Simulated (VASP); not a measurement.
# As in VASP: single point with r2SCAN

Aim: the single point of As with r2SCAN.

All numbers are computed with VASP 6.6.1; they aren't measurements. Logs are shortened: lines on timing, memory, paths and dates and some standing lists are left out, and cuts for length are marked.

## Step 1: The cell of the first run

The cell holds a sheet with vacuum, 2 atoms: a = 3.574 Å, b = 3.574 Å, c = 26.600 Å, α = 90.00°, β = 90.00°, γ = 120.00°.

## Step 2: Single point, r2SCAN

POSCAR reads:

```
As
1.0
    3.5736233881      0.0000000000      0.0000000000
   -1.7868116940      3.0948486376      0.0000000000
    0.0000000000      0.0000000000     26.6000000028
As
2
Direct
    0.3333333333      0.6666666667      0.2637551502
    0.6666666667      0.3333333333      0.3151922182
```

INCAR.step1 reads:

```
PREC = Accurate ; ENCUT = 440
ISMEAR = 0 ; SIGMA = 0.03
LREAL = F ; LASPH = T
NELM = 120 ; LDIPOL = T
IDIPOL = 3 ; DIPOL = 0.5 0.5 0.289
NBANDS = 12 ; GGA = PE
ALGO = Normal ; EDIFF = 1E-5
LWAVE = T ; LCHARG = F
GGA_COMPAT = F ; NELMDL = -8
```

INCAR.step2 reads:

```
PREC = Accurate ; ENCUT = 440
EDIFF = 1E-6 ; ISMEAR = 0
SIGMA = 0.03 ; LREAL = F
LASPH = T ; NELM = 120
ALGO = Normal ; ISIF = 2
LWAVE = F ; LCHARG = F
LDIPOL = T ; IDIPOL = 3
DIPOL = 0.5 0.5 0.289 ; METAGGA = R2SCAN
LMIXTAU = T ; NBANDS = 12
ISTART = 1 ; GGA_COMPAT = F
```

KPOINTS reads:

```
regular mesh
0
Gamma
  12 12 1
```

Potentials or basis: VASP PAW PBE potentials, release 64 (As).

Run with:

```
cat potpaw_PBE.64/As/POTCAR > POTCAR
cp INCAR.step1 INCAR
mpirun -np 1 vasp_std > vasp.out
cp INCAR.step2 INCAR
mpirun -np 1 vasp_std > vasp.out
```

OUTCAR:

```text
PREC = Accurate
   ENCUT = 440
   EDIFF = 1E-6
   ISMEAR = 0
   LREAL = F
   LASPH = T
   NELM = 120
   ISIF = 2
   METAGGA = R2SCAN
   ISTART = 1

 ion  position               nearest neighbor table
   1  0.333  0.667  0.264-   2 2.48   2 2.48   2 2.48
   2  0.667  0.333  0.315-   1 2.48   1 2.48   1 2.48

  LATTYP: Found a hexagonal cell.
 ALAT       =     3.5736233881
 C/A-ratio  =     7.4434256535

  Lattice vectors:

 A1 = (   3.5736233881,   0.0000000000,   0.0000000000)
 A2 = (  -1.7868116940,   3.0948486376,   0.0000000000)
 A3 = (   0.0000000000,   0.0000000000,  26.6000000028)

Analysis of symmetry for initial positions (statically):
=====================================================================
 Subroutine PRICEL returns:
 Original cell was already a primitive cell.

 Routine SETGRP: Setting up the symmetry group for a
 hexagonal supercell.

 Subroutine GETGRP returns: Found 12 space group operations
 (whereof  6 operations were pure point group operations)
 out of a pool of 24 trial point group operations.

The static configuration has the point symmetry C_3v.
 The point group associated with its full space group is D_3d.

Analysis of symmetry for dynamics (positions and initial velocities):
=====================================================================
 Subroutine PRICEL returns:
 Original cell was already a primitive cell.

 Routine SETGRP: Setting up the symmetry group for a
 hexagonal supercell.

 Subroutine GETGRP returns: Found 12 space group operations
 (whereof  6 operations were pure point group operations)
 out of a pool of 24 trial point group operations.

The dynamic configuration has the point symmetry C_3v.
 The point group associated with its full space group is D_3d.

 Subroutine INISYM returns: Found 12 space group operations
 (whereof  6 operations are pure point group operations),
 and found     1 'primitive' translations

----------------------------------------------------------------------------------------

                                     Primitive cell

  volume of cell :     294.1913

  direct lattice vectors                    reciprocal lattice vectors
     3.573623388  0.000000000  0.000000000     0.279828032  0.161558790  0.000000000
    -1.786811694  3.094848638  0.000000000     0.000000000  0.323117579  0.000000000
     0.000000000  0.000000000 26.600000003     0.000000000  0.000000000  0.037593985

  length of vectors
     3.573623388  3.573623388 26.600000003     0.323117579  0.323117579  0.037593985

  position of ions in fractional coordinates (direct lattice)
     0.333333333  0.666666667  0.263755150
     0.666666667  0.333333333  0.315192218

  ion indices of the primitive-cell ions
   primitive index   ion index
                 1           1
                 2           2

----------------------------------------------------------------------------------------

 KPOINTS: regular mesh

Automatic generation of k-mesh.
 Grid dimensions read from file:
 generate k-points for:   12   12    1

 Generating k-lattice:

  Cartesian coordinates                     Fractional coordinates (reciprocal lattice)
     0.023319003  0.013463232  0.000000000     0.083333333 -0.000000000  0.000000000
     0.000000000  0.026926465  0.000000000     0.000000000  0.083333333  0.000000000
     0.000000000  0.000000000  0.037593985     0.000000000  0.000000000  1.000000000

  Length of vectors
     0.026926465  0.026926465  0.037593985

  Shift w.r.t. Gamma in fractional coordinates (k-lattice)
     0.000000000  0.000000000  0.000000000

 Subroutine IBZKPT returns following result:
 ===========================================

 Found     19 irreducible k-points:

 Following reciprocal coordinates:
            Coordinates               Weight
  0.000000  0.000000  0.000000      1.000000
  0.083333  0.000000  0.000000      6.000000
  0.166667  0.000000  0.000000      6.000000
  0.250000  0.000000  0.000000      6.000000
  0.333333 -0.000000  0.000000      6.000000
  0.416667  0.000000  0.000000      6.000000
[... 11 lines left out ...]
  0.333333  0.250000  0.000000     12.000000
  0.333333  0.333333  0.000000      2.000000
   k-points           NKPTS =     19   k-points in BZ     NKDIM =     19   number of bands    NBANDS=     12
   number of dos      NEDOS =    301   number of ions     NIONS =      2
   total plane-waves  NPLWV = 110592
   dimension x,y,z NGX =    24 NGY =   24 NGZ =  192
   dimension x,y,z NGXF=    48 NGYF=   48 NGZF=  384
   ions per type =               2
   NGX,Y,Z   is equivalent  to a cutoff of  11.16, 11.16, 12.00 a.u.
   NGXF,Y,Z  is equivalent  to a cutoff of  22.33, 22.33, 24.00 a.u.
 SYSTEM =  unknown system
   PREC   = accura    normal or accurate (medium, high low for compatibility)
   ISTART =      1    job   : 0-new  1-cont  2-samecut
   ICHARG =      0    charge: 1-file 2-atom 10-const
   ISPIN  =      1    spin polarized calculation?
   LNONCOLLINEAR =      F non collinear calculations
   LSORBIT =      F    spin-orbit coupling
   LASPH  =      T    aspherical Exc in radial PAW
   ENCUT  =  440.0 eV  32.34 Ry    5.69 a.u.   6.11  6.11 45.50*2*pi/ulx,y,z
   NELM   =    120;   NELMIN=  2; NELMDL=  0     # of ELM steps
   EDIFF  = 0.1E-05   stopping-criterion for ELM
   LREAL  =      F    real-space projection
   EDIFFG = 0.1E-04   stopping-criterion for IOM
   NSW    =      0    number of steps for IOM
   IBRION =     -1    ionic relax: 0-MD 1-quasi-New 2-CG
   NFREE  =      0    steps in history (QN), initial steepest desc. (CG)
   ISIF   =      2    stress and relaxation
   ISYM   =      2    0-nonsym 1-usesym 2-fastsym
   POTIM  = 0.5000    time-step for ionic-motion
   TEBEG  =    0.0;   TEEND  =   0.0 temperature during run
   PSTRESS=    0.0 pullay stress
   NELECT =      10.0000    total number of electrons
   NUPDOWN=      -1.0000    fix difference up-down
   EMIN   =  10.00;   EMAX   =-10.00  energy-range for DOS
   EFERMI =   0.00;   METHOD = LEGACY
   ISMEAR =     0;   SIGMA  =   0.03  broadening in eV -4-tet -1-fermi 0-gaus
   EFERMI_NEDOS =   21; number of points for ismear=-14 and -15
   IALGO  =     38    algorithm
   IMIX   =      4    mixing-type and parameters
     AMIX     =   0.40;   BMIX     =  1.00
     AMIX_MAG =   1.60;   BMIX_MAG =  1.00
  volume/ion in A,a.u.               =     147.10       992.65
  Fermi-wavevector in a.u.,A,eV,Ry     =   0.530312  1.002145  3.826379  0.281231
  Thomas-Fermi vector in A             =   1.552815
   LORBIT       =      0    0 simple, 1 ext, 2 COOP (PROOUT), +10 PAW based schemes
   METAGGA = R2SCAN    functional components
   LHFCALC =     F    Hartree Fock is set to
   AEXX    =    0.0000 exact exchange contribution
   IVDW    =     0    specifies the selected vdW correction
   LEPSILON=     F    determine dielectric tensor
   LRPA    =     F    only Hartree local field effects (RPA)
 non-spin polarized calculation
 Gauss-broadening in eV      SIGMA  =   0.03
  energy-cutoff  :      440.00
  volume of cell :      294.19
 maximum number of plane-waves:      6246
   NGX = 13   NGY = 13   NGZ = 91

 number of electron       9.9999999 magnetization

 dipolmoment           0.000000      0.000000      0.000002 electrons x Angstroem

 Free energy of the ion-electron system (eV)
  ---------------------------------------------------
  ext. energy  EPLUGINS =         0.00000000
  ---------------------------------------------------
  free energy    TOTEN  =       -29.38187884 eV

  energy without entropy =      -29.38187884  energy(sigma->0) =      -29.38187884

 E-fermi :  -4.1381     XC(G=0):  -1.9085

 val. band max:       -4.2952297635   @ k =   0.0000   0.0000   0.0000
 cond. band min:      -2.3009519374   @ k =   0.3333  -0.0000   0.0000
 fundamental gap:      1.9942778261
 Fermi energy:        -4.1381033965

 k-point     1 :       0.0000    0.0000    0.0000
  band No.  band energies     occupation
      1     -18.4964      2.00000
      2     -11.5514      2.00000
      3      -4.7293      2.00000
      4      -4.2952      2.00000
      5      -4.2952      2.00000
      6      -1.7666      0.00000
      7      -0.4442      0.00000
      8      -0.4442      0.00000
      9       1.2909      0.00000
     10       1.4270      0.00000
     11       1.7894      0.00000
     12       2.0254      0.00000

 k-point     2 :       0.0833    0.0000    0.0000
  band No.  band energies     occupation
      1     -18.3968      2.00000
      2     -11.5330      2.00000
      3      -5.1977      2.00000
      4      -4.6842      2.00000
      5      -4.5170      2.00000
      6      -1.2045      0.00000
      7      -0.4617      0.00000
      8      -0.2091      0.00000
      9       1.4181      0.00000
     10       1.5363      0.00000
     11       1.8968      0.00000
     12       2.1397      0.00000

 k-point     3 :       0.1667    0.0000    0.0000
  band No.  band energies     occupation
      1     -18.1007      2.00000
      2     -11.5326      2.00000
      3      -6.6054      2.00000
      4      -5.0094      2.00000
      5      -4.5896      2.00000
      6      -1.6253      0.00000
      7       0.2601      0.00000
      8       0.4306      0.00000
      9       1.7539      0.00000
     10       1.8720      0.00000
     11       2.2154      0.00000
     12       2.4692      0.00000
[... 211 lines left out ...]
 k-point    18 :       0.3333    0.2500    0.0000
  band No.  band energies     occupation
      1     -15.3241      2.00000
      2     -13.9824      2.00000
      3      -8.6549      2.00000
      4      -6.7977      2.00000
      5      -5.8117      2.00000
      6      -1.6514      0.00000
      7       0.3701      0.00000
      8       0.9849      0.00000
      9       4.1812      0.00000
     10       4.9121      0.00000
     11       5.2114      0.00000
     12       5.5106      0.00000

 k-point    19 :       0.3333    0.3333    0.0000
  band No.  band energies     occupation
      1     -14.6370      2.00000
      2     -14.6370      2.00000
      3      -8.9076      2.00000
      4      -6.2816      2.00000
      5      -6.2816      2.00000
      6      -1.9070      0.00000
      7       0.8874      0.00000
      8       0.8874      0.00000
      9       4.6114      0.00000
     10       5.4876      0.00000
     11       5.4877      0.00000
     12       6.2114      0.00000

------------------------ aborting loop because EDIFF is reached ----------------------------------------

 vacuum level on the upper side and lower side of the slab       (xc-potential included)         0.013        -0.026

  FORCE on cell =-STRESS in cart. coord.  units (eV):
  Direction    XX          YY          ZZ          XY          YZ          ZX
  --------------------------------------------------------------------------------------
  -------------------------------------------------------------------------------------
  Total        0.0409283      0.0409283      0.0975839      0.0000000      0.0000000     -0.0000000
  in kB        0.2228971      0.2228971      0.5314459      0.0000000      0.0000000     -0.0000000
  external PRESSURE =       0.3257467 kB  Pullay stress =       0.0000000 kB

 VOLUME and BASIS-vectors are now :
 -----------------------------------------------------------------------------
  energy-cutoff  :      440.00
  volume of cell :      294.19
      direct lattice vectors                 reciprocal lattice vectors
     3.573623388  0.000000000  0.000000000     0.279828032  0.161558790  0.000000000
    -1.786811694  3.094848638  0.000000000     0.000000000  0.323117579  0.000000000
     0.000000000  0.000000000 26.600000003     0.000000000  0.000000000  0.037593985

 POSITION                                       TOTAL-FORCE (eV/Angst)
 -----------------------------------------------------------------------------------
     -0.00000      2.06323      7.01589        -0.000000      0.000000     -0.079260
      1.78681      1.03162      8.38411         0.000000      0.000000      0.079260
 -----------------------------------------------------------------------------------
    total drift:                               -0.000001      0.000000      0.000058

  FREE ENERGIE OF THE ION-ELECTRON SYSTEM (eV)
  ---------------------------------------------------
  free  energy   TOTEN  =       -29.3818788394 eV

  energy  without entropy=      -29.3818788394  energy(sigma->0) =      -29.38187884

 vacuum level on the upper side and lower side of the slab         1.452         1.425
```

Run time: 5.1 min. Hardware: 1 thread of Intel Xeon 8481C, shared host; peak memory 0.37 GiB.

Results:

- Free energy: -29.3819 eV
- Largest force: 0.079 eV/Å
- Band gap on the k mesh: 1.99 eV (least direct gap 2.43 eV)

Forces in eV/Å, atoms in the order of the input:
```
As   0.000  0.000 -0.079
As   0.000  0.000  0.079
```

Levels at points of the mesh, in eV from the valence-band top:
| k point | band 2 | band 3 | band 4 | band 5 | band 6 | band 7 | band 8 | band 9 |
| --- | --- | --- | --- | --- | --- | --- | --- | --- |
| (0.00, 0.00, 0.00) | -7.26 | -0.43 | 0.00 | 0.00 | 2.53 | 3.85 | 3.85 | 5.59 |
| (0.50, 0.00, 0.00) | -9.45 | -3.46 | -2.02 | -1.52 | 2.34 | 3.62 | 5.03 | 6.98 |

Caveat: the PAW data sets were made with another functional, which shifts forces and pressure a little.
